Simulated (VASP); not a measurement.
A run of VASP 6.6.1 is set up as follows.

Contents of INCAR:

```
PREC = Accurate ; ENCUT = 500
EDIFF = 1E-6 ; ISMEAR = 0
SIGMA = 0.01 ; LREAL = F
LASPH = T ; NELM = 120
ALGO = Normal ; ISIF = 2
LWAVE = F ; LCHARG = F
GGA = PE ; NBANDS = 26
GGA_COMPAT = F
```

KPOINTS

```
Automatic mesh
0
Gamma
  4 4 4
```

Contents of POSCAR:

```
SiGe
1.0
    1.9627184943      1.1331760510      6.4105976066
   -1.9627184943      1.1331760510      6.4105976066
    0.0000000000     -2.2663521021      6.4105976066
Si Ge
2 2
Direct
    0.1861189418      0.1861189418      0.1861189418
    0.8138810582      0.8138810582      0.8138810582
    0.6889769731      0.6889769731      0.6889769731
    0.3110230269      0.3110230269      0.3110230269
```

Potentials or basis: VASP PAW PBE potentials, release 64 (Si, Ge_d).

Run with:

```console
$ cat potpaw_PBE.64/Si/POTCAR potpaw_PBE.64/Ge_d/POTCAR > POTCAR
$ mpirun -np 1 vasp_std > vasp.out
```

Problem. Predict the band gap on the k mesh.

Solution. 0.51 eV.

Problem. Estimate the largest force.

Solution. 0.077 eV/Å.

Forces in eV/Å, atoms in the order of the input:
```
Si   0.000  0.000 -0.077
Si   0.000  0.000  0.077
Ge   0.000  0.000  0.072
Ge   0.000  0.000 -0.072
```

Caveat: the k points lie up to 0.47 Å⁻¹ apart; semilocal functionals underestimate gaps, and a narrow one can read as zero. A k mesh can miss the band edges.

Cost: the PBE single point behind this (4 atoms in its input) took 44 s of wall time on one MPI rank of Intel Xeon Platinum 8375C (Ice Lake). The host was shared, so the time is rough.
